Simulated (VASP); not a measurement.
Input of a VASP 6.6.1 run:

File INCAR:

```
  PREC = Accurate
  ENCUT = 510
  EDIFF = 1E-7
  ISMEAR = 0
  SIGMA = 0.1
  LREAL = F
  LASPH = T
  NELM = 120
  ALGO = Normal
  ISIF = 3
  LWAVE = F
  LCHARG = F
  GGA = PS
  IBRION = 2
  NSW = 100
  EDIFFG = -0.05
  GGA_COMPAT = F
  NELMIN = 4
```

Contents of KPOINTS:

```
Automatic mesh
0
Gamma
  4 4 4
```

File POSCAR:

```
InGa3As4
1.0
    5.7492750000      0.0000000000      0.0000000000
    0.0000000000     -5.7492750000      0.0000000000
    0.0000000000      0.0000000000     -5.7492750000
In Ga As
1 3 4
Direct
    0.0000000000      0.5000000000      0.5000000000
    0.5000000000      0.0000000000      0.5000000000
    0.5000000000      0.5000000000      0.0000000000
    0.0000000000      0.0000000000      0.0000000000
    0.2500000000      0.2500000000      0.2500000000
    0.7500000000      0.7500000000      0.2500000000
    0.7500000000      0.2500000000      0.7500000000
    0.2500000000      0.7500000000      0.7500000000
```

Potentials or basis: VASP PAW PBE potentials, release 64 (In_d, Ga_d, As_d).

Command:

```bash
$ cat potpaw_PBE.64/In_d/POTCAR potpaw_PBE.64/Ga_d/POTCAR potpaw_PBE.64/As_d/POTCAR > POTCAR
$ mpirun -np 1 vasp_std > vasp.out
```

(1) Estimate the relaxed volume.

(2) Estimate the band gap on the k mesh.

(3) Estimate the space group after relaxing (to 0.1 Å).

Results:

(1) 23.92 Å³/atom.

(2) 0.10 eV.

(3) P-43m (No. 215).

Caveat: semilocal functionals underestimate gaps, and a narrow one can read as zero; the PAW data sets were made with another functional, which shifts forces and pressure a little; spin-orbit coupling is left out, which moves the levels of the heavy elements.

The PBEsol cell relaxation behind this (8 atoms in its input) took 7.7 min on one MPI rank of Intel Xeon Platinum 8488C (Sapphire Rapids). The host was shared, so the time is rough.
